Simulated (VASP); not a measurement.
# Li2RuN2 (P-3m1) in VASP: notebook, part 2 of 3

VASP 6.6.1. Earlier steps stand in the parts before.

**3. Relaxation of cell and atoms, LDA, target pressure 2 GPa, at which the enthalpy is minimised**

This run uses another cell than the first one, of 9.04 Å³/atom.

Contents of INCAR:

```
  ALGO = Normal
  EDIFF = 1E-6
  EDIFFG = -0.01
  ENCUT = 600
  GGA = CA
  IBRION = 2
  ISIF = 3
  ISMEAR = 1
  LASPH = T
  LCHARG = F
  LREAL = F
  LWAVE = F
  NELM = 100
  NSW = 80
  PREC = Accurate
  PSTRESS = 20.0
  SIGMA = 0.15
```

Contents of KPOINTS:

```
k-points
0
Gamma
  8 8 4
```

Contents of POSCAR:

```
Li2RuN2
1.0
    3.1642327000      0.0000000000      0.0000000000
   -1.5821163500      2.7403059100      0.0000000000
    0.0000000000      0.0000000000      5.2114500000
Li Ru N
2 1 2
Direct
    0.6666666706      0.3333333285      0.3601799998
    0.3333333276      0.6666666679      0.6398200002
    0.0000000000      0.0000000000      0.0000000000
    0.6666666706      0.3333333285      0.7869890011
    0.3333333276      0.6666666679      0.2130110008
```

Potentials or basis: VASP PAW LDA potentials, release 64 (Li_sv, Ru_pv, N).

On the command line:

```
> cat potpaw_LDA.64/Li_sv/POTCAR potpaw_LDA.64/Ru_pv/POTCAR potpaw_LDA.64/N/POTCAR > POTCAR
> mpirun -np 1 vasp_std > vasp.out
```

Run time: 4.7 min. Hardware: 1 thread of Intel Xeon 8481C, shared host; peak memory 0.19 GiB.

It converged, with:

```
Free energy                                                : -34.2478 eV
Relaxed volume                                             : 8.25 Å³/atom
Relaxed cell                                               : a = 3.068 Å, b = 3.068 Å, c = 5.057 Å, α = 90.00°, β = 90.00°, γ = 120.00°
Space group after relaxing (to 0.1 Å)                      : P-3m1 (No. 164)
Energy change on relaxing (the run minimises the enthalpy) : -29.9 meV/atom
Ionic steps                                                : 10
Pressure after relaxing                                    : 2.1 GPa
Largest force after relaxing                               : 0.009 eV/Å
Band gap on the k mesh                                     : zero (bands 15 and 16 overlap by 0.52 eV)
```

Forces on the atoms (eV/Å):
```
Li   0.000  0.000  0.009
Li   0.000  0.000 -0.009
Ru   0.000  0.000  0.000
N    0.000  0.000  0.002
N    0.000  0.000 -0.002
```

Stress tensor (GPa, compression positive):
```
2.14 0.00 0.00
0.00 2.14 0.00
0.00 0.00 1.94
```

Step by step:
```csv
step,energy change (eV),largest force (eV/Å),pressure (GPa),volume (Å³)
1,0.0000,0.5732,-13.92,45.19
2,0.0114,1.2034,17.87,39.56
3,-0.1453,0.3009,1.31,41.95
4,-0.1445,0.3226,1.68,41.89
5,-0.1489,0.1768,1.89,41.64
6,-0.1483,0.1398,2.19,41.32
7,-0.1500,0.0717,1.71,41.33
8,-0.1505,0.0520,1.43,41.34
9,-0.1476,0.0505,2.76,41.11
10,-0.1494,0.0095,2.07,41.23
```

Final structure:
```
Li Ru N
1.0
     3.06818    0.00000    0.00000
    -1.53409    2.65712    0.00000
     0.00000    0.00000    5.05717
Li Ru N
2 1 2
Cartesian
  1.5341 0.8857 1.8373
  0.0000 1.7714 3.2198
  0.0000 0.0000 0.0000
  1.5341 0.8857 3.9619
  0.0000 1.7714 1.0952
```

Levels at points of the mesh, in eV from the Fermi level:
| k point | band 13 | band 14 | band 15 | band 16 | band 17 | band 18 |
| --- | --- | --- | --- | --- | --- | --- |
| (0.00, 0.00, 0.00) | -1.51 | -1.46 | -1.46 | -0.47 | 3.31 | 3.31 |
| (0.50, 0.00, 0.00) | -2.90 | -1.56 | -0.62 | 0.13 | 3.52 | 3.73 |
| (0.00, 0.00, 0.50) | -2.06 | -1.66 | -1.66 | 0.45 | 3.72 | 3.72 |
| (0.50, 0.00, 0.50) | -2.32 | -1.92 | -0.62 | 0.06 | 3.13 | 3.83 |

Caveat: the cutoff is under 1.25 times the usual one of these potentials, so pressure, stress and relaxed cells hold a basis-set (Pulay) error; the cell is relaxed towards a set pressure, so the run minimises the enthalpy, not the energy.

**4. Single point, LDA**

This run uses another cell than the first one, of 7.98 Å³/atom.

Contents of INCAR:

```
SYSTEM = Li2RuN2
  PREC = Accurate
  ENCUT = 520
  EDIFF = 1E-6
  ISMEAR = 1
  SIGMA = 0.15
  LREAL = .FALSE.
  LASPH = .TRUE.
  NELM = 80
  ALGO = Normal
  ISIF = 2
  LWAVE = .FALSE.
  LCHARG = .FALSE.
  GGA = CA
  NBANDS = 23
```

Contents of KPOINTS:

```
Automatic mesh
0
G
  8 8 4
  0 0 0
```

Contents of POSCAR:

```
Li2RuN2
1.0
    3.0418419093      0.0000000000      0.0000000000
   -1.5209209546      2.6343123677      0.0000000000
    0.0000000000      0.0000000000      4.9790383178
Li Ru N
2 1 2
Direct
    0.6666666667      0.3333333333      0.3661377004
    0.3333333333      0.6666666667      0.6338622996
    0.0000000000      0.0000000000      0.0000000000
    0.6666666667      0.3333333333      0.7799262934
    0.3333333333      0.6666666667      0.2200737066
```

On the command line:

```
> cat potpaw_LDA.64/Li_sv/POTCAR potpaw_LDA.64/Ru_pv/POTCAR potpaw_LDA.64/N/POTCAR > POTCAR
> mpirun -np 1 vasp_std > vasp.out
```

Run time: 23 s. Hardware: 1 thread of Intel Xeon (Emerald Rapids), shared host; peak memory 0.16 GiB.

Results (log left out):

```yaml
Free_energy: -34.1910 eV
Largest_force: 0.027 eV/Å
Band_gap_on_the_k_mesh: zero (bands 15 and 16 overlap by 0.57 eV)
```

Forces in eV/Å, atoms in the order of the input:
```
Li   0.000  0.000  0.010
Li   0.000  0.000 -0.010
Ru   0.000  0.000  0.000
N    0.000  0.000 -0.027
N    0.000  0.000  0.027
```

Levels at points of the mesh, in eV from the Fermi level:
| k point | band 12 | band 13 | band 14 | band 15 | band 16 | band 17 | band 18 | band 19 |
| --- | --- | --- | --- | --- | --- | --- | --- | --- |
| (0.00, 0.00, 0.00) | -2.10 | -1.56 | -1.51 | -1.51 | -0.51 | 3.30 | 3.30 | 5.44 |
| (0.50, 0.00, 0.00) | -3.23 | -2.99 | -1.64 | -0.62 | 0.16 | 3.65 | 3.80 | 6.68 |
| (0.00, 0.00, 0.50) | -2.13 | -2.13 | -1.75 | -1.75 | 0.45 | 3.77 | 3.77 | 6.00 |
| (0.50, 0.00, 0.50) | -2.77 | -2.40 | -2.02 | -0.62 | 0.09 | 3.13 | 3.98 | 4.05 |

Caveat: the cutoff is under 1.25 times the usual one of these potentials, so pressure, stress and relaxed cells hold a basis-set (Pulay) error.

**5. Single point, LDA**

This run uses another cell than the first one, of 8.36 Å³/atom.

Contents of INCAR:

```
PREC = Accurate ; ENCUT = 520
EDIFF = 1E-7 ; ISMEAR = 1
SIGMA = 0.15 ; LREAL = False
LASPH = True ; NELM = 100
ALGO = Normal ; ISIF = 2
LWAVE = False ; LCHARG = False
GGA = CA ; NBANDS = 23
```

Contents of KPOINTS:

```
Automatic mesh
0
Gamma
  8 8 4
```

Contents of POSCAR:

```
Li2RuN2
1.0
    3.0782213414      0.0000000000      0.0000000000
   -1.5391106707      2.6658178802      0.0000000000
    0.0000000000      0.0000000000      5.0922340386
Li Ru N
2 1 2
Direct
    0.6666666667      0.3333333333      0.3616305319
    0.3333333333      0.6666666667      0.6383694681
    0.0000000000      0.0000000000      0.0000000000
    0.6666666667      0.3333333333      0.7855682010
    0.3333333333      0.6666666667      0.2144317990
```

Potentials or basis: VASP PAW LDA potentials, release 64 (Li_sv, Ru_pv, N).

On the command line:

```
> cat potpaw_LDA.64/Li_sv/POTCAR potpaw_LDA.64/Ru_pv/POTCAR potpaw_LDA.64/N/POTCAR > POTCAR
> mpirun -np 1 vasp_std > vasp.out
```

OUTCAR:

```text
PREC = Accurate
   ENCUT = 520
   EDIFF = 1E-7
   ISMEAR = 1
   LREAL = False
   LASPH = True
   NELM = 100
   ISIF = 2
   GGA = CA

 ion  position               nearest neighbor table
   1  0.667  0.333  0.362-   5 1.93   5 1.93   5 1.93   4 2.16   2 2.27   2 2.27   2 2.27   3 2.56
                             3 2.56   3 2.56
   2  0.333  0.667  0.638-   4 1.93   4 1.93   4 1.93   5 2.16   1 2.27   1 2.27   1 2.27   3 2.56
                             3 2.56   3 2.56
   3  0.000  0.000  0.000-   4 2.09   5 2.09   4 2.09   5 2.09   4 2.09   5 2.09   1 2.56   2 2.56
                             2 2.56   1 2.56   1 2.56   2 2.56
   4  0.667  0.333  0.786-   2 1.93   2 1.93   2 1.93   3 2.09   3 2.09   3 2.09   1 2.16
[... 832 lines left out ...]
  Total        0.1396001      0.1396001      0.0808205     -0.0000000     -0.0000000      0.0000000
  in kB        5.3525128      5.3525128      3.0987981     -0.0000000     -0.0000000      0.0000000
  external PRESSURE =       4.6012746 kB  Pullay stress =       0.0000000 kB

 VOLUME and BASIS-vectors are now :
 -----------------------------------------------------------------------------
  energy-cutoff  :      520.00
  volume of cell :       41.79
      direct lattice vectors                 reciprocal lattice vectors
     3.078221341  0.000000000  0.000000000     0.324862929  0.187559699  0.000000000
    -1.539110671  2.665817880  0.000000000     0.000000000  0.375119399  0.000000000
     0.000000000  0.000000000  5.092234039     0.000000000  0.000000000  0.196377463

 POSITION                                       TOTAL-FORCE (eV/Angst)
 -----------------------------------------------------------------------------------
      1.53911      0.88861      1.84151         0.000000      0.000000      0.011582
     -0.00000      1.77721      3.25073        -0.000000     -0.000000     -0.011582
      0.00000      0.00000      0.00000         0.000000      0.000000      0.000000
      1.53911      0.88861      4.00030        -0.000000      0.000000     -0.027066
     -0.00000      1.77721      1.09194         0.000000      0.000000      0.027066
 -----------------------------------------------------------------------------------
    total drift:                               -0.000000      0.000000     -0.000000

  FREE ENERGIE OF THE ION-ELECTRON SYSTEM (eV)
  ---------------------------------------------------
  free  energy   TOTEN  =       -34.2417163942 eV

  energy  without entropy=      -34.2394413560  energy(sigma->0) =      -34.24095805
```

stdout:

```text
POSCAR found type information on POSCAR LiRuN
 POSCAR found :  3 types and       5 ions
 scaLAPACK will be used
 LDA part: xc-table for (Slater(with rela. corr.)+CA(PZ))
 , standard interpolation
 POSCAR, INCAR and KPOINTS ok, starting setup
 FFT: planning ... GRIDC
 FFT: planning ... GRID_SOFT
 FFT: planning ... GRID
 WAVECAR not read
 entering main loop
```

Wall time 21 s (1 thread of Intel Xeon 8481C, shared host); peak memory 0.16 GiB.

What came out:

```yaml
Free_energy: -34.2417 eV
Largest_force: 0.027 eV/Å
Band_gap_on_the_k_mesh: zero (bands 15 and 16 overlap by 0.49 eV)
```

Forces on the atoms (eV/Å):
```
Li   0.000  0.000  0.012
Li   0.000  0.000 -0.012
Ru   0.000  0.000  0.000
N    0.000  0.000 -0.027
N    0.000  0.000  0.027
```

Levels at points of the mesh, in eV from the Fermi level:
| k point | band 11 | band 12 | band 13 | band 14 | band 15 | band 16 | band 17 | band 18 | band 19 | band 20 |
| --- | --- | --- | --- | --- | --- | --- | --- | --- | --- | --- |
| (0.00, 0.00, 0.00) | -2.01 | -2.01 | -1.50 | -1.44 | -1.44 | -0.45 | 3.34 | 3.34 | 4.87 | 7.61 |
| (0.50, 0.00, 0.00) | -4.83 | -3.09 | -2.86 | -1.53 | -0.62 | 0.12 | 3.47 | 3.72 | 6.35 | 8.24 |
| (0.00, 0.00, 0.50) | -3.42 | -2.03 | -2.03 | -1.64 | -1.64 | 0.47 | 3.73 | 3.73 | 5.51 | 7.08 |
| (0.50, 0.00, 0.50) | -5.05 | -2.72 | -2.29 | -1.88 | -0.63 | 0.04 | 3.15 | 3.78 | 3.91 | 9.28 |

Caveat: the cutoff is under 1.25 times the usual one of these potentials, so pressure, stress and relaxed cells hold a basis-set (Pulay) error.

**6. Relaxation of cell and atoms, LDA, target pressure 4 GPa, at which the enthalpy is minimised**

This run uses another cell than the first one, of 9.04 Å³/atom.

Contents of INCAR:

```
SYSTEM = Li2RuN2
PREC     = Accurate       ! precision mode
ENCUT    = 600            ! plane-wave cutoff, eV
EDIFF    = 1E-7           ! SCF threshold, eV
ISMEAR   = 1              ! smearing method
SIGMA    = 0.15           ! smearing width, eV
LREAL    = .FALSE.        ! projectors in reciprocal space
LASPH    = .TRUE.         ! aspherical terms in the spheres
NELM     = 60             ! most SCF steps
ALGO     = Normal         ! electronic algorithm
ISIF     = 3              ! what is computed and relaxed
LWAVE    = .FALSE.        ! write WAVECAR
LCHARG   = .FALSE.        ! write CHGCAR
IBRION   = 2              ! ionic algorithm
NSW      = 80             ! ionic steps
EDIFFG   = -0.01          ! ionic threshold
PSTRESS  = 40.0
```

Contents of KPOINTS:

```
Automatic mesh
0
G
  8 8 4
  0 0 0
```

Contents of POSCAR:

```
Li2RuN2
1.0
    3.1642327000      0.0000000000      0.0000000000
   -1.5821163500      2.7403059100      0.0000000000
    0.0000000000      0.0000000000      5.2114500000
Li Ru N
2 1 2
Direct
    0.6666666706      0.3333333285      0.3601799998
    0.3333333276      0.6666666679      0.6398200002
    0.0000000000      0.0000000000      0.0000000000
    0.6666666706      0.3333333285      0.7869890011
    0.3333333276      0.6666666679      0.2130110008
```

Potentials or basis: VASP PAW LDA potentials, release 64 (Li_sv, Ru_pv, N).

On the command line:

```
> cat potpaw_LDA.64/Li_sv/POTCAR potpaw_LDA.64/Ru_pv/POTCAR potpaw_LDA.64/N/POTCAR > POTCAR
> mpirun -np 1 vasp_std > vasp.out
```

It took 3.9 min on 1 thread of Intel Xeon 8481C, shared host; peak memory 0.19 GiB.

The run converged. Its results:

```
Free energy                                                : -34.2387 eV
Relaxed volume                                             : 8.15 Å³/atom
Relaxed cell                                               : a = 3.059 Å, b = 3.059 Å, c = 5.027 Å, α = 90.00°, β = 90.00°, γ = 120.00°
Space group after relaxing (to 0.1 Å)                      : P-3m1 (No. 164)
Energy change on relaxing (the run minimises the enthalpy) : -28.1 meV/atom
Ionic steps                                                : 11
Pressure after relaxing                                    : 4.0 GPa
Largest force after relaxing                               : 0.006 eV/Å
Band gap on the k mesh                                     : zero (bands 15 and 16 overlap by 0.54 eV)
```

Forces in eV/Å, atoms in the order of the input:
```
Li   0.000  0.000 -0.002
Li   0.000  0.000  0.002
Ru   0.000  0.000  0.000
N    0.000  0.000  0.006
N    0.000  0.000 -0.006
```

Stress tensor (GPa, compression positive):
```
4.07 0.00 0.00
0.00 4.07 0.00
0.00 0.00 3.90
```

Step by step:
| step | energy change (eV) | largest force (eV/Å) | pressure (GPa) | volume (Å³) |
| --- | --- | --- | --- | --- |
| 1 | 0.0000 | 0.5736 | -13.93 | 45.19 |
| 2 | 0.0974 | 1.4394 | 23.09 | 38.89 |
| 3 | -0.1408 | 0.3838 | 3.16 | 41.61 |
| 4 | -0.1391 | 0.4067 | 3.59 | 41.54 |
| 5 | -0.1436 | 0.2185 | 3.80 | 41.23 |
| 6 | -0.1388 | 0.1768 | 4.18 | 40.82 |
| 7 | -0.1397 | 0.1729 | 4.14 | 40.86 |
| 8 | -0.1420 | 0.0854 | 3.77 | 40.85 |
| 9 | -0.1424 | 0.0463 | 3.44 | 40.84 |
| 10 | -0.1364 | 0.0563 | 4.89 | 40.61 |
| 11 | -0.1404 | 0.0056 | 4.02 | 40.75 |

Final structure:
```
CELL_PARAMETERS angstrom
3.05922 0.00000 0.00000
-1.52961 2.64936 0.00000
0.00000 0.00000 5.02723
ATOMIC_POSITIONS crystal
Li 0.66667 0.33333 0.36474
Li 0.33333 0.66667 0.63526
Ru 0.00000 0.00000 0.00000
N 0.66667 0.33333 0.78193
N 0.33333 0.66667 0.21807
```

Levels at points of the mesh, in eV from the Fermi level:
```
           k point  band 13  band 14  band 15  band 16  band 17  band 18
(0.00, 0.00, 0.00)    -1.53    -1.47    -1.47    -0.49     3.30     3.30
(0.50, 0.00, 0.00)    -2.94    -1.59    -0.62     0.14     3.56     3.75
(0.00, 0.00, 0.50)    -2.08    -1.69    -1.69     0.45     3.73     3.73
(0.50, 0.00, 0.50)    -2.35    -1.96    -0.62     0.07     3.12     3.88
```

Caveat: the cutoff is under 1.25 times the usual one of these potentials, so pressure, stress and relaxed cells hold a basis-set (Pulay) error; the cell is relaxed towards a set pressure, so the run minimises the enthalpy, not the energy.

(Continued in part 3 of 3.)
